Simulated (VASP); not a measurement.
Input of a VASP 6.6.1 run:

Contents of INCAR:

```
PREC     = Accurate       # precision mode
ENCUT    = 500            # plane-wave cutoff, eV
EDIFF    = 1E-6           # SCF threshold, eV
ISMEAR   = -1             # smearing method
SIGMA    = 0.02           # smearing width, eV
LREAL    = F              # projectors in reciprocal space
LASPH    = T              # aspherical terms in the spheres
NELM     = 200            # most SCF steps
ALGO     = Normal         # electronic algorithm
ISIF     = 2              # what is computed and relaxed
LWAVE    = F              # write WAVECAR
LCHARG   = F              # write CHGCAR
MAGMOM   = 0 0 0 0 0 0    # initial moments
LORBIT   = 11             # projections on sites
LSORBIT  = T              # spin-orbit coupling
GGA_COMPAT= F            
LORBMOM  = T            
GGA      = PE             # functional
NBANDS   = 30             # bands
```

The input KPOINTS:

```
regular mesh
0
Gamma
  4 4 4
```

File POSCAR:

```
HgTe
1.0
    0.0000000000      3.2891972858      3.2891972858
    3.2891972858      0.0000000000      3.2891972858
    3.2891972858      3.2891972858      0.0000000000
Hg Te
1 1
Direct
    0.0000000000      0.0000000000      0.0000000000
    0.2500000000      0.2500000000      0.2500000000
```

Potentials or basis: VASP PAW PBE potentials, release 64 (Hg, Te).

Launch:

```sh
$ cat potpaw_PBE.64/Hg/POTCAR potpaw_PBE.64/Te/POTCAR > POTCAR
$ mpirun -np 1 vasp_ncl > vasp.out
```

Predict the pressure.

1.4 GPa.

Estimate the net moment.

0.00 μB per cell.

Moments on the atoms (μB; x, y, z):
```
Hg  0.00 0.00 0.00
Te  0.00 0.00 0.00
```

Caveat: the k points lie up to 0.41 Å⁻¹ apart.

The PBE single point with spin-orbit coupling behind this (2 atoms in its input) took 51 s of wall time on one MPI rank of Intel Xeon 8481C. The host was shared with other jobs.
